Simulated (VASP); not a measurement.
# Co8Si16H2O in VASP: single point with PBE+D3(BJ)

Aim: the single point of Co8Si16H2O with PBE+D3(BJ).

All numbers are computed with VASP 6.6.1; they aren't measurements. Logs are shortened: lines on timing, memory, paths and dates and some standing lists are left out, and cuts for length are marked.

## Step 1: The cell of the first run

The cell holds a slab with vacuum, 27 atoms: a = 7.501 Å, b = 7.501 Å, c = 23.613 Å, α = 90.00°, β = 90.00°, γ = 120.00°.

## Step 2: Single point, PBE+D3(BJ)

INCAR reads:

```
SYSTEM = Co8Si16H2O
PREC     = Accurate       ! precision mode
ENCUT    = 520            ! plane-wave cutoff, eV
EDIFF    = 1E-6           ! SCF threshold, eV
ISMEAR   = 0              ! smearing method
SIGMA    = 0.1            ! smearing width, eV
LREAL    = Auto         
LASPH    = .True.         ! aspherical terms in the spheres
NELM     = 60             ! most SCF steps
ALGO     = Normal         ! electronic algorithm
ISIF     = 2              ! what is computed and relaxed
LWAVE    = .False.        ! write WAVECAR
LCHARG   = .False.        ! write CHGCAR
LDIPOL   = .True.       
IDIPOL   = 3            
DIPOL    = 0.5 0.5 0.457
GGA      = PE             ! functional
IVDW     = 12             ! dispersion correction
NBANDS   = 91             ! bands
```

KPOINTS reads:

```
Automatic mesh
0
Gamma
  3 3 1
  0 0 0
```

POSCAR reads:

```
Co8Si16H2O
1.0
    7.5013146836      0.0000000000      0.0000000000
   -3.7506573418      6.4963290778      0.0000000000
    0.0000000000      0.0000000000     23.6133983437
Si Co O H
16 8 1 2
Direct
    0.5000000000      0.5000000000      0.3387907104
    0.5000000000      0.0000000000      0.3387907104
    0.0000000000      0.5000000000      0.3387907104
    0.0000000000      0.0000000000      0.3387907104
    0.6666666667      0.3333333333      0.4036352290
    0.6666666667      0.8333333333      0.4036352290
    0.1666666667      0.3333333333      0.4036352290
    0.1666666667      0.8333333333      0.4036352290
    0.8327364523      0.6674003828      0.4672150135
    0.8340828374      0.1673327196      0.4670034321
    0.3327115745      0.6659390532      0.4669958009
    0.3336378027      0.1664271172      0.4672402228
   -0.0000525781      0.5000932366      0.5322101274
   -0.0005840859     -0.0004126148      0.5320040043
    0.5005138765      0.5006785896      0.5319929687
    0.5000447058     -0.0001057595      0.5335852122
    0.3333333333      0.1666666667      0.3712129697
    0.3333333333      0.6666666667      0.3712129697
    0.8333333333      0.1666666667      0.3712129697
    0.8333333333      0.6666666667      0.3712129697
    0.6669816660      0.3331942700      0.5022862933
    0.6657199659      0.8343417050      0.5027266852
    0.1668830412      0.3331710038      0.5022098136
    0.1669247794      0.8331111548      0.5023188358
    0.4526604065      0.0509349510      0.6247288437
    0.5107808973      0.2001629890      0.6203430083
    0.3033296381     -0.0068247971      0.6210455308
```

Potentials or basis: VASP PAW PBE potentials, release 64 (Si, Co, O, H).

Started as:

```console
> cat potpaw_PBE.64/Si/POTCAR potpaw_PBE.64/Co/POTCAR potpaw_PBE.64/O/POTCAR potpaw_PBE.64/H/POTCAR > POTCAR
> mpirun -np 1 vasp_std > vasp.out
```

OUTCAR:

```text
SYSTEM = Co8Si16H2O
   PREC = Accurate
   ENCUT = 520
   EDIFF = 1E-6
   ISMEAR = 0
   LREAL = Auto
   LASPH = .True.
   NELM = 60
   ISIF = 2
   GGA = PE
   IVDW = 12
 IVDW          = 12

 ion  position               nearest neighbor table
   1  0.500  0.500  0.339-  20 2.30  17 2.30  18 2.30   7 2.65   6 2.65   5 2.65
   2  0.500  0.000  0.339-  19 2.30  18 2.30  17 2.30   8 2.65   5 2.65   6 2.65
   3  0.000  0.500  0.339-  18 2.30  19 2.30  20 2.30   5 2.65   8 2.65   7 2.65
   4  0.000  0.000  0.339-  17 2.30  20 2.30  19 2.30   6 2.65   7 2.65   8 2.65
   5  0.667  0.333  0.404-  19 2.30  17 2.30  20 2.30  21 2.33  10 2.63  12 2.63   9 2.64   3 2.65
                             2 2.65   1 2.65
   6  0.667  0.833  0.404-  20 2.30  18 2.30  19 2.30  22 2.34   9 2.63  11 2.64  10 2.64   4 2.65
                             1 2.65   2 2.65
   7  0.167  0.333  0.404-  17 2.30  19 2.30  18 2.30  23 2.33  10 2.63  11 2.63  12 2.64   1 2.65
                             4 2.65   3 2.65
   8  0.167  0.833  0.404-  18 2.30  20 2.30  17 2.30  24 2.33  11 2.63  12 2.63   9 2.64   2 2.65
                             3 2.65   4 2.65
   9  0.833  0.667  0.467-  20 2.27  21 2.32  24 2.32  22 2.33   6 2.63   8 2.64   5 2.64  14 2.65
                            15 2.65  13 2.66
  10  0.834  0.167  0.467-  19 2.26  23 2.32  21 2.32  22 2.32   7 2.63   5 2.63   6 2.64  14 2.65
                            13 2.65  16 2.68
  11  0.333  0.666  0.467-  18 2.26  23 2.32  24 2.32  22 2.32   7 2.63   8 2.63   6 2.64  15 2.65
                            13 2.65  16 2.68
  12  0.334  0.166  0.467-  17 2.27  21 2.32  24 2.32  23 2.32   5 2.63   8 2.63   7 2.64  14 2.66
                            15 2.66  16 2.67
  13  1.000  0.500  0.532-  21 2.28  24 2.28  23 2.28  10 2.65  11 2.65   9 2.66
  14  0.999  1.000  0.532-  22 2.28  23 2.28  24 2.28   9 2.65  10 2.65  12 2.66
  15  0.501  0.501  0.532-  22 2.28  23 2.28  21 2.28   9 2.65  11 2.65  12 2.66
  16  0.500  1.000  0.534-  25 2.25  22 2.27  24 2.29  21 2.29  12 2.67  11 2.68  10 2.68
  17  0.333  0.167  0.371-  12 2.27   7 2.30   4 2.30   1 2.30   2 2.30   5 2.30   8 2.30
  18  0.333  0.667  0.371-  11 2.26   8 2.30   3 2.30   2 2.30   1 2.30   6 2.30   7 2.30
  19  0.833  0.167  0.371-  10 2.26   5 2.30   2 2.30   3 2.30   4 2.30   7 2.30   6 2.30
  20  0.833  0.667  0.371-   9 2.27   6 2.30   1 2.30   4 2.30   3 2.30   8 2.30   5 2.30
  21  0.667  0.333  0.502-  13 2.28  15 2.28  16 2.29  10 2.32  12 2.32   9 2.32   5 2.33
  22  0.666  0.834  0.503-  16 2.27  15 2.28  14 2.28  10 2.32  11 2.32   9 2.33   6 2.34
  23  0.167  0.333  0.502-  14 2.28  15 2.28  13 2.28  11 2.32  10 2.32  12 2.32   7 2.33
  24  0.167  0.833  0.502-  13 2.28  14 2.28  16 2.29  11 2.32  12 2.32   9 2.32   8 2.33
  25  0.453  0.051  0.625-  27 0.98  26 0.98  16 2.25
  26  0.511  0.200  0.620-  25 0.98
  27  0.303  0.993  0.621-  25 0.98

  LATTYP: Found a hexagonal cell.
 ALAT       =     7.5013146836
 C/A-ratio  =     3.1479013133

  Lattice vectors:

 A1 = (   7.5013146836,   0.0000000000,   0.0000000000)
 A2 = (  -3.7506573418,   6.4963290778,   0.0000000000)
 A3 = (   0.0000000000,   0.0000000000,  23.6133983437)

Analysis of symmetry for initial positions (statically):
=====================================================================
 Subroutine PRICEL returns:
 Original cell was already a primitive cell.

 Routine SETGRP: Setting up the symmetry group for a
 hexagonal supercell.

 Subroutine GETGRP returns: Found  1 space group operations
 (whereof  1 operations were pure point group operations)
 out of a pool of 24 trial point group operations.

The static configuration has the point symmetry C_1 .

Analysis of symmetry for dynamics (positions and initial velocities):
=====================================================================
 Subroutine PRICEL returns:
 Original cell was already a primitive cell.

 Routine SETGRP: Setting up the symmetry group for a
 hexagonal supercell.

 Subroutine GETGRP returns: Found  1 space group operations
 (whereof  1 operations were pure point group operations)
 out of a pool of 24 trial point group operations.

The dynamic configuration has the point symmetry C_1 .

 Subroutine INISYM returns: Found  1 space group operations
 (whereof  1 operations are pure point group operations),
 and found     1 'primitive' translations

----------------------------------------------------------------------------------------

                                     Primitive cell

  volume of cell :    1150.7047

  direct lattice vectors                    reciprocal lattice vectors
     7.501314684  0.000000000  0.000000000     0.133309965  0.076966544  0.000000000
    -3.750657342  6.496329078  0.000000000     0.000000000  0.153933089  0.000000000
     0.000000000  0.000000000 23.613398344     0.000000000  0.000000000  0.042348839

  length of vectors
     7.501314684  7.501314684 23.613398344     0.153933089  0.153933089  0.042348839

  position of ions in fractional coordinates (direct lattice)
     0.500000000  0.500000000  0.338790710
[... 66 lines left out ...]

  Cartesian coordinates                     Fractional coordinates (reciprocal lattice)
     0.044436655  0.025655515  0.000000000     0.333333333  0.000000000  0.000000000
     0.000000000  0.051311030  0.000000000     0.000000000  0.333333333  0.000000000
     0.000000000  0.000000000  0.042348839     0.000000000  0.000000000  1.000000000

  Length of vectors
     0.051311030  0.051311030  0.042348839

  Shift w.r.t. Gamma in fractional coordinates (k-lattice)
     0.000000000  0.000000000  0.000000000

 Subroutine IBZKPT returns following result:
 ===========================================

 Found      5 irreducible k-points:

 Following reciprocal coordinates:
            Coordinates               Weight
  0.000000  0.000000  0.000000      1.000000
  0.333333 -0.000000  0.000000      2.000000
  0.000000  0.333333  0.000000      2.000000
 -0.333333  0.333333  0.000000      2.000000
  0.333333  0.333333  0.000000      2.000000
   k-points           NKPTS =      5   k-points in BZ     NKDIM =      5   number of bands    NBANDS=     91
   number of dos      NEDOS =    301   number of ions     NIONS =     27
   total plane-waves  NPLWV = 564480
   dimension x,y,z NGX =    56 NGY =   56 NGZ =  180
   dimension x,y,z NGXF=   112 NGYF=  112 NGZF=  360
   ions per type =              16   8   1   2
   NGX,Y,Z   is equivalent  to a cutoff of  12.41, 12.41, 12.67 a.u.
   NGXF,Y,Z  is equivalent  to a cutoff of  24.82, 24.82, 25.35 a.u.
 SYSTEM =  Co8Si16H2O
   PREC   = accura    normal or accurate (medium, high low for compatibility)
   ISTART =      0    job   : 0-new  1-cont  2-samecut
   ICHARG =      2    charge: 1-file 2-atom 10-const
   ISPIN  =      1    spin polarized calculation?
   LNONCOLLINEAR =      F non collinear calculations
   LSORBIT =      F    spin-orbit coupling
   LASPH  =      T    aspherical Exc in radial PAW
   ENCUT  =  520.0 eV  38.22 Ry    6.18 a.u.  13.95 13.95 43.91*2*pi/ulx,y,z
   NELM   =     60;   NELMIN=  2; NELMDL= -5     # of ELM steps
   EDIFF  = 0.1E-05   stopping-criterion for ELM
   LREAL  =      T    real-space projection
   EDIFFG = 0.1E-04   stopping-criterion for IOM
   NSW    =      0    number of steps for IOM
   IBRION =     -1    ionic relax: 0-MD 1-quasi-New 2-CG
   NFREE  =      0    steps in history (QN), initial steepest desc. (CG)
   ISIF   =      2    stress and relaxation
   ISYM   =      2    0-nonsym 1-usesym 2-fastsym
   POTIM  = 0.5000    time-step for ionic-motion
   TEBEG  =    0.0;   TEEND  =   0.0 temperature during run
   PSTRESS=    0.0 pullay stress
   NELECT =     144.0000    total number of electrons
   NUPDOWN=      -1.0000    fix difference up-down
   EMIN   =  10.00;   EMAX   =-10.00  energy-range for DOS
   EFERMI =   0.00;   METHOD = LEGACY
   ISMEAR =     0;   SIGMA  =   0.10  broadening in eV -4-tet -1-fermi 0-gaus
   EFERMI_NEDOS =   21; number of points for ismear=-14 and -15
   IALGO  =     38    algorithm
   IMIX   =      4    mixing-type and parameters
     AMIX     =   0.40;   BMIX     =  1.00
     AMIX_MAG =   1.60;   BMIX_MAG =  1.00
  volume/ion in A,a.u.               =      42.62       287.61
  Fermi-wavevector in a.u.,A,eV,Ry     =   0.818856  1.547414  9.123055  0.670526
  Thomas-Fermi vector in A             =   1.929558
   LORBIT       =      0    0 simple, 1 ext, 2 COOP (PROOUT), +10 PAW based schemes
   GGA     = PE    functional components
   LHFCALC =     F    Hartree Fock is set to
   AEXX    =    0.0000 exact exchange contribution
   IVDW    =    12    specifies the selected vdW correction
   LEPSILON=     F    determine dielectric tensor
   LRPA    =     F    only Hartree local field effects (RPA)
 non-spin polarized calculation
 Gauss-broadening in eV      SIGMA  =   0.10
  energy-cutoff  :      520.00
  volume of cell :     1150.70
 maximum number of plane-waves:     31050
   NGX = 27   NGY = 27   NGZ = 87

 dipolmoment           0.000000      0.000000      0.181011 electrons x Angstroem

 number of electron     144.0000003 magnetization

 dipolmoment           0.000000      0.000000     -0.129940 electrons x Angstroem

 Free energy of the ion-electron system (eV)
  ---------------------------------------------------
  ext. energy  EPLUGINS =         0.00000000
  ---------------------------------------------------
  free energy    TOTEN  =      -160.02865777 eV

  energy without entropy =     -159.97159428  energy(sigma->0) =     -160.00012603

 E-fermi :  -0.6611     XC(G=0):  -4.0890

 val. band max:       -0.7893009527   @ k =   0.3333  -0.0000   0.0000
 cond. band min:      -0.6493814755   @ k =   0.3333   0.3333   0.0000
 fundamental gap:      0.1399194772
 Fermi energy:        -0.6611383415

 k-point     1 :       0.0000    0.0000    0.0000
  band No.  band energies     occupation
      1     -22.9370      2.00000
      2     -13.2150      2.00000
      3     -11.1933      2.00000
      4     -10.5482      2.00000
      5     -10.2762      2.00000
      6     -10.2732      2.00000
[... 424 lines left out ...]
     83       2.0176      0.00000
     84       2.0742      0.00000
 [bands above 84 left out]

------------------------ aborting loop because EDIFF is reached ----------------------------------------

 vacuum level on the upper side and lower side of the slab       (xc-potential included)        -0.362         0.117

 Edisp (eV)   -7.33792

 E8    (eV) :    -3.2198

  FORCE on cell =-STRESS in cart. coord.  units (eV):
  Direction    XX          YY          ZZ          XY          YZ          ZX
  --------------------------------------------------------------------------------------
  -------------------------------------------------------------------------------------
  Total      -9.81063    -9.53546     0.17852     0.23287     0.00493    -0.02276
  in kB     -13.65978   -13.27664     0.24856     0.32424     0.00686    -0.03170
  external pressure =       -8.90 kB  Pullay stress =        0.00 kB

 VOLUME and BASIS-vectors are now :
 -----------------------------------------------------------------------------
  energy-cutoff  :      520.00
  volume of cell :     1150.70
      direct lattice vectors                 reciprocal lattice vectors
     7.501314684  0.000000000  0.000000000     0.133309965  0.076966544  0.000000000
    -3.750657342  6.496329078  0.000000000     0.000000000  0.153933089  0.000000000
     0.000000000  0.000000000 23.613398344     0.000000000  0.000000000  0.042348839

 POSITION                                       TOTAL-FORCE (eV/Angst)
 -----------------------------------------------------------------------------------
      1.87533      3.24816      8.00000         0.002190     -0.003056      0.316318
      3.75066      0.00000      8.00000        -0.000632      0.000219      0.259760
     -1.87533      3.24816      8.00000        -0.008348      0.004599      0.313078
      0.00000      0.00000      8.00000         0.003564     -0.000288      0.316425
      3.75066      2.16544      9.53120        -0.003171     -0.015634      0.379115
      1.87533      5.41361      9.53120        -0.024238      0.014964      0.426766
[... 19 lines left out ...]
      3.08079      1.30032     14.64841         0.025923      0.093132      0.004018
     -1.44969      6.45199     14.66500        -0.075528     -0.071303      0.003729
 -----------------------------------------------------------------------------------
    total drift:                                0.000951      0.000916      0.007754

  FREE ENERGIE OF THE ION-ELECTRON SYSTEM (eV)
  ---------------------------------------------------
  free  energy   TOTEN  =      -167.3665785109 eV

  energy  without entropy=     -167.3095150156  energy(sigma->0) =     -167.33804676

 vacuum level on the upper side and lower side of the slab         3.711         4.203
```

It took 38 min on 1 thread of Intel Xeon Platinum 8259CL at 2.50GHz (Skylake/Cascade Lake), shared host; peak memory 1.3 GiB.

Results:

```yaml
Free_energy: -167.3666 eV
Largest_force: 0.716 eV/Å
Dispersion_energy_per_atom: -0.272 eV
```

Forces on the atoms (eV/Å):
```
Si   0.002 -0.003  0.316
Si  -0.001  0.000  0.260
Si  -0.008  0.005  0.313
Si   0.004  0.000  0.316
Si  -0.003 -0.016  0.379
Si  -0.024  0.015  0.427
Si   0.004 -0.002  0.363
Si   0.012  0.012  0.382
Si  -0.001  0.000  0.019
Si   0.003  0.000  0.018
Si   0.000 -0.003  0.018
Si  -0.001  0.000  0.020
Si   0.001  0.000 -0.001
Si  -0.001  0.000 -0.002
Si   0.000  0.000 -0.002
Si   0.009 -0.003 -0.016
Co  -0.006  0.003 -0.659
Co   0.011 -0.024 -0.715
Co   0.027  0.003 -0.715
Co  -0.018  0.011 -0.698
Co  -0.001 -0.003 -0.002
Co   0.001  0.000 -0.006
Co   0.000  0.000 -0.008
Co   0.000  0.000 -0.004
O    0.040 -0.015 -0.010
H    0.026  0.093  0.004
H   -0.076 -0.071  0.004
```

Levels at points of the mesh, in eV from the Fermi level:
```csv
k point,band 69,band 70,band 71,band 72,band 73,band 74,band 75,band 76
"(0.00, 0.00, 0.00)",-0.85,-0.39,-0.36,-0.22,0.95,0.96,0.97,0.97
```

Caveat: the run has no spin polarisation.
